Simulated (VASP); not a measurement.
**CoSn: relaxation of cell and atoms with PBEsol**

Crystal: CoSn.

```
CELL_PARAMETERS angstrom
5.24604 0.00000 0.00000
-2.62302 4.54320 0.00000
0.00000 0.00000 4.18759
ATOMIC_POSITIONS crystal
Co 0.00000 0.50000 0.00000
Co 0.50000 0.50000 0.00000
Co 0.50000 0.00000 0.00000
Sn 0.66667 0.33333 0.50000
Sn 0.33333 0.66667 0.50000
Sn 0.00000 0.00000 0.00000
```

```yaml
Program: VASP 6.6.1
Task: relaxation of cell and atoms
Functional: PBEsol
Potentials_or_basis: VASP PAW PBE potentials, release 64 (Co, Sn_d)
Cutoff: 600 eV
k_mesh: 12 × 12 × 8
Occupations: gaussian, width 0.1 eV
Spin: no spin polarisation
Dipole_correction: no
Further_INCAR_settings: ALGO = Fast; EDIFF = 1e-07; IBRION = 2; EDIFFG = -0.005; NSW = 100; ISIF = 3
```

| Quantity | Value |
| --- | --- |
| Relaxed volume | 16.39 Å³/atom |
| Relaxed cell | a = 5.220 Å, b = 5.220 Å, c = 4.167 Å, α = 90.00°, β = 90.00°, γ = 120.00° |
| Space group after relaxing (to 0.1 Å) | P6/mmm (No. 191) |
| Energy gained by relaxing | 1.7 meV/atom |
| Ionic steps | 3 |
| Pressure after relaxing | 0.0 GPa |
| Band gap on the k mesh | zero (an odd number of electrons rules out a gap without spin polarisation) |

Step by step:
```tsv
step	energy change (eV)	largest force (eV/Å)	pressure (GPa)	volume (Å³)
1	0.0000	0.0000	-2.09	99.81
2	0.0025	0.0000	2.52	96.70
3	-0.0100	0.0000	-0.01	98.32
```

Final structure:
```
Co Sn
1.0
     5.21981    0.00000    0.00000
    -2.60990    4.52049    0.00000
     0.00000    0.00000    4.16663
Co Sn
3 3
Direct
  0.00000 0.50000 0.00000
  0.50000 0.50000 0.00000
  0.50000 0.00000 0.00000
  0.66667 0.33333 0.50000
  0.33333 0.66667 0.50000
  0.00000 0.00000 0.00000
```

Levels at points of the mesh, in eV from the Fermi level:
```csv
k point,band 30,band 31,band 32,band 33,band 34,band 35,band 36,band 37,band 38,band 39
"(0.00, 0.00, 0.00)",-0.45,-0.43,-0.43,-0.41,-0.41,0.54,0.69,1.44,1.44,3.01
"(0.50, 0.00, 0.00)",-0.96,-0.64,-0.43,-0.42,0.76,1.06,1.78,1.87,2.68,3.45
"(0.00, 0.00, 0.50)",-0.96,-0.96,-0.50,-0.50,-0.50,-0.39,-0.39,-0.18,0.54,1.42
"(0.50, 0.00, 0.50)",-1.26,-0.98,-0.70,-0.50,-0.43,-0.40,-0.11,0.45,1.32,4.14
```

It took 21 min on 1 thread of AMD EPYC 7R13 Processor (Zen 3), on a shared host, peak memory 0.5 GiB.

Caveat: the PAW data sets were made with another functional, which shifts forces and pressure a little; spin-orbit coupling is left out, which moves the levels of the heavy elements; the run has no spin polarisation. Spin polarisation is off, so any magnetic state and its effect on volume and gap are missing.
